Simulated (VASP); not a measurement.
# Ni (Fm-3m) in VASP: single point with r2SCAN

Aim: the single point of Ni with r2SCAN.

Program: VASP 6.6.1. These are calculated values, not measurements. Logs are shortened: lines on timing, memory, paths and dates and some standing lists are left out, and cuts for length are marked.

### 1 The cell of the first run

It takes space group Fm-3m (No. 225, cubic). The conventional cell has a = 3.551 Å, b = 3.551 Å, c = 3.551 Å, α = 90.00°, β = 90.00°, γ = 90.00°. Ni (site symmetry m-3m) has 12 Ni at 2.51 Å within 3.3 Å.

### 2 Single point, r2SCAN, collinear spin, ferromagnetic start

POSCAR

```
Ni
1.0
    0.0000000000      1.7753500000      1.7753500000
    1.7753500000      0.0000000000      1.7753500000
    1.7753500000      1.7753500000      0.0000000000
Ni
1
Direct
    0.0000000000      0.0000000000      0.0000000000
```

INCAR.step1

```
PREC = Accurate
ENCUT = 660
ISMEAR = -1
SIGMA = 0.1
LREAL = False
LASPH = True
NELM = 200
ISPIN = 2
MAGMOM = 2
LMAXMIX = 4
NBANDS = 15
GGA = PE
ALGO = Normal
EDIFF = 1E-5
LWAVE = True
LCHARG = False
GGA_COMPAT = False
```

INCAR.step2

```
PREC = Accurate
ENCUT = 660
EDIFF = 1E-6
ISMEAR = -1
SIGMA = 0.1
LREAL = False
LASPH = True
NELM = 200
ALGO = Normal
ISIF = 2
LWAVE = False
LCHARG = True
ISPIN = 2
MAGMOM = 2
LORBIT = 11
LMAXMIX = 4
METAGGA = R2SCAN
LMIXTAU = True
LELF = True
LVHAR = True
NBANDS = 15
ISTART = 1
GGA_COMPAT = False
```

KPOINTS

```
regular mesh
0
Gamma
  12 12 12
```

Potentials or basis: VASP PAW PBE potentials, release 64 (Ni).

Started as:

```console
cat potpaw_PBE.64/Ni/POTCAR > POTCAR
cp INCAR.step1 INCAR
mpirun -np 1 vasp_std > vasp.out
cp INCAR.step2 INCAR
mpirun -np 1 vasp_std > vasp.out
```

OUTCAR:

```text
PREC = Accurate
   ENCUT = 660
   EDIFF = 1E-6
   ISMEAR = -1
   LREAL = False
   LASPH = True
   NELM = 200
   ISIF = 2
   ISPIN = 2
   LORBIT = 11
   METAGGA = R2SCAN
   ISTART = 1

 ion  position               nearest neighbor table
   1  0.000  0.000  0.000-

  LATTYP: Found a face centered cubic cell.
 ALAT       =     3.5507000000

  Lattice vectors:

 A1 = (   0.0000000000,   1.7753500000,   1.7753500000)
 A2 = (   1.7753500000,   0.0000000000,   1.7753500000)
 A3 = (   1.7753500000,   1.7753500000,   0.0000000000)

Analysis of symmetry for initial positions (statically):
=====================================================================
 Subroutine PRICEL returns:
 Original cell was already a primitive cell.

 Routine SETGRP: Setting up the symmetry group for a
 face centered cubic supercell.

 Subroutine GETGRP returns: Found 48 space group operations
 (whereof 48 operations were pure point group operations)
 out of a pool of 48 trial point group operations.

The static configuration has the point symmetry O_h .

Analysis of symmetry for dynamics (positions and initial velocities):
=====================================================================
 Subroutine PRICEL returns:
 Original cell was already a primitive cell.

 Routine SETGRP: Setting up the symmetry group for a
 face centered cubic supercell.

 Subroutine GETGRP returns: Found 48 space group operations
 (whereof 48 operations were pure point group operations)
 out of a pool of 48 trial point group operations.

The dynamic configuration has the point symmetry O_h .

Analysis of structural, dynamic, and magnetic symmetry:
=====================================================================
 Subroutine PRICEL returns:
 Original cell was already a primitive cell.

 Routine SETGRP: Setting up the symmetry group for a
 face centered cubic supercell.

 Subroutine GETGRP returns: Found 48 space group operations
 (whereof 48 operations were pure point group operations)
 out of a pool of 48 trial point group operations.

The overall configuration has the point symmetry O_h .

 Subroutine INISYM returns: Found 48 space group operations
 (whereof 48 operations are pure point group operations),
 and found     1 'primitive' translations

----------------------------------------------------------------------------------------

                                     Primitive cell

  volume of cell :      11.1913

  direct lattice vectors                    reciprocal lattice vectors
     0.000000000  1.775350000  1.775350000    -0.281634607  0.281634607  0.281634607
     1.775350000  0.000000000  1.775350000     0.281634607 -0.281634607  0.281634607
     1.775350000  1.775350000  0.000000000     0.281634607  0.281634607 -0.281634607

  length of vectors
     2.510724048  2.510724048  2.510724048     0.487805449  0.487805449  0.487805449

  position of ions in fractional coordinates (direct lattice)
     0.000000000  0.000000000  0.000000000

  ion indices of the primitive-cell ions
   primitive index   ion index
                 1           1

----------------------------------------------------------------------------------------

 KPOINTS: regular mesh

Automatic generation of k-mesh.
 Grid dimensions read from file:
 generate k-points for:   12   12   12

 Generating k-lattice:

  Cartesian coordinates                     Fractional coordinates (reciprocal lattice)
    -0.023469551  0.023469551  0.023469551     0.083333333  0.000000000  0.000000000
     0.023469551 -0.023469551  0.023469551     0.000000000  0.083333333  0.000000000
     0.023469551  0.023469551 -0.023469551     0.000000000  0.000000000  0.083333333

  Length of vectors
     0.040650454  0.040650454  0.040650454

  Shift w.r.t. Gamma in fractional coordinates (k-lattice)
     0.000000000  0.000000000  0.000000000

 Subroutine IBZKPT returns following result:
 ===========================================

 Found     72 irreducible k-points:

 Following reciprocal coordinates:
            Coordinates               Weight
  0.000000  0.000000  0.000000      1.000000
  0.083333  0.000000  0.000000      8.000000
  0.166667  0.000000  0.000000      8.000000
  0.250000  0.000000  0.000000      8.000000
  0.333333  0.000000  0.000000      8.000000
  0.416667  0.000000  0.000000      8.000000
[... 16 lines left out ...]
  0.500000  0.166667  0.000000     24.000000
 -0.416667  0.166667  0.000000     24.000000
 [... further k-points ...]
   k-points           NKPTS =     72   k-points in BZ     NKDIM =     72   number of bands    NBANDS=     15
   number of dos      NEDOS =    301   number of ions     NIONS =      1
   total plane-waves  NPLWV =  13824
   dimension x,y,z NGX =    24 NGY =   24 NGZ =   24
   dimension x,y,z NGXF=    48 NGYF=   48 NGZF=   48
   ions per type =               1
   NGX,Y,Z   is equivalent  to a cutoff of  15.89, 15.89, 15.89 a.u.
   NGXF,Y,Z  is equivalent  to a cutoff of  31.78, 31.78, 31.78 a.u.
 SYSTEM =  unknown system
   PREC   = accura    normal or accurate (medium, high low for compatibility)
   ISTART =      1    job   : 0-new  1-cont  2-samecut
   ICHARG =      0    charge: 1-file 2-atom 10-const
   ISPIN  =      2    spin polarized calculation?
   LNONCOLLINEAR =      F non collinear calculations
   LSORBIT =      F    spin-orbit coupling
   LASPH  =      T    aspherical Exc in radial PAW
   ENCUT  =  660.0 eV  48.51 Ry    6.96 a.u.   5.26  5.26  5.26*2*pi/ulx,y,z
   NELM   =    200;   NELMIN=  2; NELMDL=  0     # of ELM steps
   EDIFF  = 0.1E-05   stopping-criterion for ELM
   LREAL  =      F    real-space projection
   EDIFFG = 0.1E-04   stopping-criterion for IOM
   NSW    =      0    number of steps for IOM
   IBRION =     -1    ionic relax: 0-MD 1-quasi-New 2-CG
   NFREE  =      0    steps in history (QN), initial steepest desc. (CG)
   ISIF   =      2    stress and relaxation
   ISYM   =      2    0-nonsym 1-usesym 2-fastsym
   POTIM  = 0.5000    time-step for ionic-motion
   TEBEG  =    0.0;   TEEND  =   0.0 temperature during run
   PSTRESS=    0.0 pullay stress
   NELECT =      10.0000    total number of electrons
   NUPDOWN=      -1.0000    fix difference up-down
   EMIN   =  10.00;   EMAX   =-10.00  energy-range for DOS
   EFERMI =   0.00;   METHOD = LEGACY
   ISMEAR =    -1;   SIGMA  =   0.10  broadening in eV -4-tet -1-fermi 0-gaus
   EFERMI_NEDOS =   21; number of points for ismear=-14 and -15
   IALGO  =     38    algorithm
   IMIX   =      4    mixing-type and parameters
     AMIX     =   0.40;   BMIX     =  1.00
     AMIX_MAG =   1.60;   BMIX_MAG =  1.00
  volume/ion in A,a.u.               =      11.19        75.52
  Fermi-wavevector in a.u.,A,eV,Ry     =   1.576815  2.979749 33.828801  2.486347
  Thomas-Fermi vector in A             =   2.677591
   LORBIT       =     11    0 simple, 1 ext, 2 COOP (PROOUT), +10 PAW based schemes
   METAGGA = R2SCAN    functional components
   LHFCALC =     F    Hartree Fock is set to
   AEXX    =    0.0000 exact exchange contribution
   IVDW    =     0    specifies the selected vdW correction
   LEPSILON=     F    determine dielectric tensor
   LRPA    =     F    only Hartree local field effects (RPA)
 spin polarized calculation
  energy-cutoff  :      660.00
  volume of cell :       11.19
 maximum number of plane-waves:       444
 NGX is ok and might be reduce to    24

 number of electron       9.9999999 magnetization       0.7357398

 Free energy of the ion-electron system (eV)
  ---------------------------------------------------
  ext. energy  EPLUGINS =         0.00000000
  ---------------------------------------------------
  free energy    TOTEN  =       -11.94455051 eV

  energy without entropy =      -11.90391458  energy(sigma->0) =      -11.92423255

 E-fermi :   8.9207     XC(G=0): -14.1927

 val. band max:        8.8705953179   @ k =  -0.2500   0.3333   0.0833
 cond. band min:       8.9260440122   @ k =   0.4167   0.2500   0.0000
 fundamental gap:      0.0554486943
 Fermi energy:         8.9207463642

 spin component 1

 k-point     1 :       0.0000    0.0000    0.0000
  band No.  band energies     occupation
      1      -0.2684      1.00000
      2       6.0526      1.00000
      3       6.0526      1.00000
      4       6.0527      1.00000
      5       7.2986      1.00000
      6       7.2986      1.00000
      7      33.2195      0.00000
      8      37.1427      0.00000
      9      37.1427      0.00000
     10      37.1427      0.00000
     11      39.6754      0.00000
     12      39.6754      0.00000
     13      39.6754      0.00000
     14      43.2072      0.00000
     15      49.3378      0.00000

 k-point     2 :       0.0833    0.0000    0.0000
  band No.  band energies     occupation
      1       0.0063      1.00000
      2       5.9893      1.00000
      3       6.1093      1.00000
      4       6.1093      1.00000
      5       7.2758      1.00000
      6       7.2758      1.00000
      7      31.9444      0.00000
      8      34.7596      0.00000
      9      36.4381      0.00000
     10      36.4381      0.00000
     11      40.6973      0.00000
     12      40.6973      0.00000
     13      41.1813      0.00000
     14      45.4688      0.00000
     15      47.1039      0.00000
[... 365 lines left out ...]
      3       6.2236      1.00000
      4       6.5359      1.00000
      5       7.8790      0.99997
      6      10.3566      0.00000
      7      15.6232      0.00000
      8      26.8697      0.00000
      9      29.6482      0.00000
     10      31.7256      0.00000
     11      42.2079      0.00000
     12      42.3662      0.00000
     13      46.6862      0.00000
     14      48.5381      0.00000
     15      52.4450      0.00000

 k-point    24 :      -0.4167    0.1667    0.0000
  band No.  band energies     occupation
      1       4.3344      1.00000
      2       5.7959      1.00000
      3       6.3458      1.00000
      4       6.5054      1.00000
      5       7.7199      0.99999
      6      10.9110      0.00000
      7      14.9188      0.00000
      8      25.8598      0.00000
      9      30.7777      0.00000
     10      32.0576      0.00000
     11      41.2754      0.00000
     12      41.8628      0.00000
     13      48.6264      0.00000
     14      50.7964      0.00000
     15      52.3761      0.00000

 [... further k-points ...]

 spin component 2

 k-point     1 :       0.0000    0.0000    0.0000
  band No.  band energies     occupation
      1      -0.5378      1.00000
      2       7.4083      1.00000
      3       7.4083      1.00000
      4       7.4083      1.00000
      5       8.0639      0.99981
      6       8.0639      0.99981
      7      32.9385      0.00000
      8      37.2497      0.00000
      9      37.2497      0.00000
     10      37.2497      0.00000
     11      39.9767      0.00000
     12      39.9767      0.00000
     13      39.9767      0.00000
     14      43.2644      0.00000
     15      49.9325      0.00000

 k-point     2 :       0.0833    0.0000    0.0000
  band No.  band energies     occupation
      1      -0.2605      1.00000
      2       7.3255      1.00000
      3       7.4666      1.00000
      4       7.4666      1.00000
      5       8.0421      0.99985
      6       8.0421      0.99985
      7      31.8587      0.00000
      8      34.7646      0.00000
      9      36.6016      0.00000
     10      36.6016      0.00000
     11      40.9339      0.00000
     12      40.9339      0.00000
     13      41.3357      0.00000
     14      45.6214      0.00000
     15      47.5820      0.00000
[... 365 lines left out ...]
      3       7.2255      1.00000
      4       7.4800      1.00000
      5       9.1562      0.08668
      6      10.8825      0.00000
      7      16.1007      0.00000
      8      26.9730      0.00000
      9      29.8274      0.00000
     10      31.8532      0.00000
     11      42.4476      0.00000
     12      42.5032      0.00000
     13      46.9365      0.00000
     14      49.3336      0.00000
     15      54.9920      0.00000

 k-point    24 :      -0.4167    0.1667    0.0000
  band No.  band energies     occupation
      1       5.0870      1.00000
      2       6.4021      1.00000
      3       7.2734      1.00000
      4       7.4087      1.00000
      5       9.0255      0.25963
      6      11.3395      0.00000
      7      15.4785      0.00000
      8      25.9893      0.00000
      9      30.9670      0.00000
     10      32.1503      0.00000
     11      41.5150      0.00000
     12      41.9793      0.00000
     13      49.1270      0.00000
     14      51.9017      0.00000
     15      53.2577      0.00000

 [... further k-points ...]

------------------------ aborting loop because EDIFF is reached ----------------------------------------

  FORCE on cell =-STRESS in cart. coord.  units (eV):
  Direction    XX          YY          ZZ          XY          YZ          ZX
  --------------------------------------------------------------------------------------
  -------------------------------------------------------------------------------------
  Total       -0.7745689     -0.7745689     -0.7745689      0.0000000      0.0000000     -0.0000000
  in kB     -110.8890507   -110.8890507   -110.8890507      0.0000000      0.0000000     -0.0000000
  external PRESSURE =    -110.8890507 kB  Pullay stress =       0.0000000 kB

 VOLUME and BASIS-vectors are now :
 -----------------------------------------------------------------------------
  energy-cutoff  :      660.00
  volume of cell :       11.19
      direct lattice vectors                 reciprocal lattice vectors
     0.000000000  1.775350000  1.775350000    -0.281634607  0.281634607  0.281634607
     1.775350000  0.000000000  1.775350000     0.281634607 -0.281634607  0.281634607
     1.775350000  1.775350000  0.000000000     0.281634607  0.281634607 -0.281634607

 POSITION                                       TOTAL-FORCE (eV/Angst)
 -----------------------------------------------------------------------------------
      0.00000      0.00000      0.00000        -0.000000      0.000000      0.000000
 -----------------------------------------------------------------------------------
    total drift:                               -0.000000      0.000000     -0.000000

  FREE ENERGIE OF THE ION-ELECTRON SYSTEM (eV)
  ---------------------------------------------------
  free  energy   TOTEN  =       -11.9445505118 eV

  energy  without entropy=      -11.9039145826  energy(sigma->0) =      -11.92423255

 total charge

# of ion       s       p       d       tot
------------------------------------------
    1        0.502   0.493   8.301   9.296

 magnetization (x)

# of ion       s       p       d       tot
------------------------------------------
    1       -0.010  -0.044   0.818   0.764
```

Wall time 1.7 min (1 thread of Intel Xeon 8481C, shared host); peak memory 0.17 GiB.

Results:

```
Free energy                                           : -11.9446 eV
Pressure                                              : -11.1 GPa
Net moment                                            : 0.74 μB per cell
Site moments                                          : Ni +0.76 μB
Valence electrons inside the program's atomic spheres : Ni 9.30
```

Caveat: the cell stands under tension; the PAW data sets were made with another functional, which shifts forces and pressure a little.
